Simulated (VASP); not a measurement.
# PaS (P4_2/mmc) in VASP: single point with PBE+U

Aim: the single point of PaS with PBE+U.

Program: VASP 6.6.1. These are calculated values, not measurements. Logs are shortened: lines on timing, memory, paths and dates and some standing lists are left out, and cuts for length are marked.

## 1. The cell of the first run

The structure is tetragonal, space group P4_2/mmc (No. 131). Conventional cell: a = 4.598 Å, b = 4.598 Å, c = 5.725 Å, α = 90.00°, β = 90.00°, γ = 90.00°. Pa (site symmetry mmm) has 4 S at 2.71 Å within 3.6 Å. Within 3.6 Å of S (site symmetry -4m2) lie 4 Pa at 2.71 Å and 2 S at 2.86 Å.

## 2. Single point, PBE+U, collinear spin

File INCAR:

```
PREC = Accurate
ENCUT = 520
EDIFF = 1E-7
ISMEAR = 0
SIGMA = 0.05
LREAL = False
LASPH = True
NELM = 150
ALGO = Fast
ISIF = 2
LWAVE = False
LCHARG = False
ISPIN = 2
MAGMOM = 2 2 0 0
LORBIT = 11
LMAXMIX = 6
LDAU = True
LDAUTYPE = 2
LDAUL = 3 -1
LDAUU = 3 0
LDAUJ = 0 0
LDAUPRINT = 1
GGA = PE
NBANDS = 31
```

File KPOINTS:

```
regular mesh
0
Gamma
  4 4 4
```

File POSCAR:

```
PaS
1.0
    4.5983857595      0.0000000000      0.0000000000
    0.0000000000      4.5983857595      0.0000000000
    0.0000000000      0.0000000000      5.7250010466
Pa S
2 2
Direct
    0.0000000000      0.5000000000      0.0000000000
    0.5000000000      0.0000000000      0.5000000000
    0.0000000000      0.0000000000      0.2500000000
    0.0000000000      0.0000000000      0.7500000000
```

Potentials or basis: VASP PAW PBE potentials, release 64 (Pa, S).

Command:

```sh
cat potpaw_PBE.64/Pa/POTCAR potpaw_PBE.64/S/POTCAR > POTCAR
mpirun -np 1 vasp_std > vasp.out
```

OUTCAR:

```text
PREC = Accurate
   ENCUT = 520
   EDIFF = 1E-7
   ISMEAR = 0
   LREAL = False
   LASPH = True
   NELM = 150
   ISIF = 2
   ISPIN = 2
   LORBIT = 11
   GGA = PE

 ion  position               nearest neighbor table
   1  0.000  0.500  0.000-   3 2.71   4 2.71   3 2.71   4 2.71
   2  0.500  0.000  0.500-   3 2.71   4 2.71   3 2.71   4 2.71
   3  0.000  0.000  0.250-   1 2.71   2 2.71   1 2.71   2 2.71
   4  0.000  0.000  0.750-   1 2.71   2 2.71   1 2.71   2 2.71

  LATTYP: Found a simple tetragonal cell.
 ALAT       =     4.5983857595
 C/A-ratio  =     1.2450023434

  Lattice vectors:

 A1 = (   4.5983857595,   0.0000000000,   0.0000000000)
 A2 = (   0.0000000000,   4.5983857595,   0.0000000000)
 A3 = (   0.0000000000,   0.0000000000,   5.7250010466)

Analysis of symmetry for initial positions (statically):
=====================================================================
 Subroutine PRICEL returns:
 Original cell was already a primitive cell.

 Routine SETGRP: Setting up the symmetry group for a
 simple tetragonal supercell.

 Subroutine GETGRP returns: Found 16 space group operations
 (whereof  8 operations were pure point group operations)
 out of a pool of 16 trial point group operations.

The static configuration has the point symmetry D_2h.
 The point group associated with its full space group is D_4h.

Analysis of symmetry for dynamics (positions and initial velocities):
=====================================================================
 Subroutine PRICEL returns:
 Original cell was already a primitive cell.

 Routine SETGRP: Setting up the symmetry group for a
 simple tetragonal supercell.

 Subroutine GETGRP returns: Found 16 space group operations
 (whereof  8 operations were pure point group operations)
 out of a pool of 16 trial point group operations.

The dynamic configuration has the point symmetry D_2h.
 The point group associated with its full space group is D_4h.

Analysis of structural, dynamic, and magnetic symmetry:
=====================================================================
 Subroutine PRICEL returns:
 Original cell was already a primitive cell.

 Routine SETGRP: Setting up the symmetry group for a
[... 227 lines left out ...]
  o =  0.1639  v =  0.0000  0.0000 -0.0000 -0.5232 -0.0000  0.8522  0.0000  0.0000  0.0000  0.0000  0.0000  0.0000  0.0000  0.0000      0.0000  0.0000  0.0000  0.0000  0.0000  0.0000  0.0000  0.0000  0.0000  0.0000  0.0000  0.0000  0.0000  0.0000
  o =  0.9253  v =  0.0000 -0.0000  0.0000  0.0000 -0.6682 -0.0000 -0.7440  0.0000  0.0000  0.0000  0.0000  0.0000  0.0000  0.0000      0.0000  0.0000  0.0000  0.0000  0.0000  0.0000  0.0000  0.0000  0.0000  0.0000  0.0000  0.0000  0.0000  0.0000

 number of electron      37.9999999 magnetization       2.5722534

 Free energy of the ion-electron system (eV)
  ---------------------------------------------------
  ext. energy  EPLUGINS =         0.00000000
  ---------------------------------------------------
  free energy    TOTEN  =       -26.76358860 eV

  energy without entropy =      -26.75796304  energy(sigma->0) =      -26.76077582

 E-fermi :   7.0714     XC(G=0):  -9.5457

 val. band max:        7.0673908337   @ k =   0.2500   0.0000   0.0000
 cond. band min:       7.0839586914   @ k =   0.5000   0.0000   0.2500
 fundamental gap:      0.0165678577
 Fermi energy:         7.0714307982

 spin component 1

 k-point     1 :       0.0000    0.0000    0.0000
  band No.  band energies     occupation
      1     -36.0807      1.00000
      2     -36.0604      1.00000
      3     -12.9958      1.00000
      4     -12.6861      1.00000
      5     -12.6861      1.00000
      6     -12.4384      1.00000
[... 601 lines left out ...]
     30       8.6990      0.00000
     31       8.8110      0.00000
 Fermi energy:         7.0714307982

 spin component 2

 k-point     1 :       0.0000    0.0000    0.0000
  band No.  band energies     occupation
      1     -35.4640      1.00000
      2     -35.4426      1.00000
      3     -12.6582      1.00000
      4     -12.2273      1.00000
      5     -12.2273      1.00000
      6     -12.0718      1.00000
[... 601 lines left out ...]
     30       9.4565      0.00000
     31       9.5684      0.00000

------------------------ aborting loop because EDIFF is reached ----------------------------------------

  FORCE on cell =-STRESS in cart. coord.  units (eV):
  Direction    XX          YY          ZZ          XY          YZ          ZX
  --------------------------------------------------------------------------------------
  -------------------------------------------------------------------------------------
  Total       -1.1310201     -1.1310201      8.1539139      0.0000000      0.0000000      0.0000000
  in kB      -14.9690596    -14.9690596    107.9171161      0.0000000      0.0000000      0.0000000
  external PRESSURE =      25.9929990 kB  Pullay stress =       0.0000000 kB

 VOLUME and BASIS-vectors are now :
 -----------------------------------------------------------------------------
  energy-cutoff  :      520.00
  volume of cell :      121.06
      direct lattice vectors                 reciprocal lattice vectors
     4.598385760  0.000000000  0.000000000     0.217467618  0.000000000  0.000000000
     0.000000000  4.598385760  0.000000000     0.000000000  0.217467618  0.000000000
     0.000000000  0.000000000  5.725001047     0.000000000  0.000000000  0.174672457

 POSITION                                       TOTAL-FORCE (eV/Angst)
 -----------------------------------------------------------------------------------
      0.00000      2.29919      0.00000         0.000000     -0.000000     -0.000000
      2.29919      0.00000      2.86250         0.000000     -0.000000     -0.000000
      0.00000      0.00000      1.43125        -0.000000     -0.000000     -0.000000
      0.00000      0.00000      4.29375         0.000000      0.000000      0.000000
 -----------------------------------------------------------------------------------
    total drift:                                0.000000      0.000000      0.000000

  FREE ENERGIE OF THE ION-ELECTRON SYSTEM (eV)
  ---------------------------------------------------
  free  energy   TOTEN  =       -26.7635886040 eV

  energy  without entropy=      -26.7579630360  energy(sigma->0) =      -26.76077582

 total charge

# of ion       s       p       d       f       tot
--------------------------------------------------
    1        2.140   5.868   1.114   1.326  10.448
    2        2.140   5.868   1.114   1.326  10.448
    3        1.338   2.481   0.000   0.000   3.819
    4        1.338   2.481   0.000   0.000   3.819
--------------------------------------------------
tot          6.955  16.697   2.228   2.652  28.532

 magnetization (x)

# of ion       s       p       d       f       tot
--------------------------------------------------
    1        0.022   0.023   0.094   0.993   1.132
    2        0.022   0.023   0.094   0.993   1.132
    3       -0.004  -0.033   0.000   0.000  -0.037
    4       -0.004  -0.033   0.000   0.000  -0.037
--------------------------------------------------
tot          0.036  -0.021   0.188   1.986   2.189
```

stdout:

```text
POSCAR found type information on POSCAR PaS
 POSCAR found :  2 types and       4 ions
 scaLAPACK will be used
 LDA part: xc-table for (Slater+PW92), standard interpolation
 POSCAR, INCAR and KPOINTS ok, starting setup
 FFT: planning ... GRIDC
 FFT: planning ... GRID_SOFT
 FFT: planning ... GRID
 WAVECAR not read
 entering main loop
WARNING in EDDRMM: call to ZHEGV failed, returncode =   8  4     11
WARNING in EDDRMM: call to ZHEGV failed, returncode =   6  3     20
 num prob WARNING in EDDRMM: call to ZHEGV failed, returncode =   8  4     21
WARNING in EDDRMM: call to ZHEGV failed, returncode =   8  4     26
WARNING in EDDRMM: call to ZHEGV failed, returncode =   6  3     12
WARNING in EDDRMM: call to ZHEGV failed, returncode =   6  3     12
 num prob WARNING in EDDRMM: call to ZHEGV failed, returncode =   8  4     14
 num prob  num prob  num prob  num prob RMM:  47    -0.267635883917E+02   -0.27288E-06   -0.26524E-06  2815   0.451E-03    0.563E-04
 num prob  num prob  num prob  num prob  num prob  num prob  num prob  num prob  num prob  num prob  num prob  num prob  num prob  num prob  num prob  num prob  num prob  num prob  num prob  num prob RMM:  48    -0.267635885656E+02   -0.17393E-06   -0.16899E-06  2685   0.371E-03    0.471E-04
 num prob  num prob  num prob  num prob  num prob  num prob  num prob  num prob  num prob  num prob  num prob RMM:  49    -0.267635886040E+02   -0.38418E-07   -0.86160E-07  2614   0.283E-03
```

Run time: 8.4 min. Hardware: 1 thread of Intel Xeon Platinum 8375C at 2.90GHz (Ice Lake), shared host; peak memory 0.36 GiB.

Results:

| Quantity | Value |
| --- | --- |
| Free energy | -26.7636 eV |
| Pressure | 2.6 GPa |
| Net moment | 2.57 μB per cell |
| Site moments | Pa +1.13; S -0.04 μB |
| Valence electrons inside the program's atomic spheres | Pa 10.45; S 3.82 |

Eigenvalues of the final occupation matrices:
```tsv
site	spin	trace	eigenvalues
site 1 f	1	1.17	0.01 0.01 0.01 0.02 0.03 0.16 0.93
site 1 f	2	0.17	0.00 0.00 0.01 0.01 0.02 0.02 0.10
site 2 f	1	1.17	0.01 0.01 0.01 0.02 0.03 0.16 0.93
site 2 f	2	0.17	0.00 0.00 0.01 0.01 0.02 0.02 0.10
```

Caveat: the stress differs along the axes, from -1 to 11 GPa; spin-orbit coupling is left out, which moves the levels of the heavy elements.
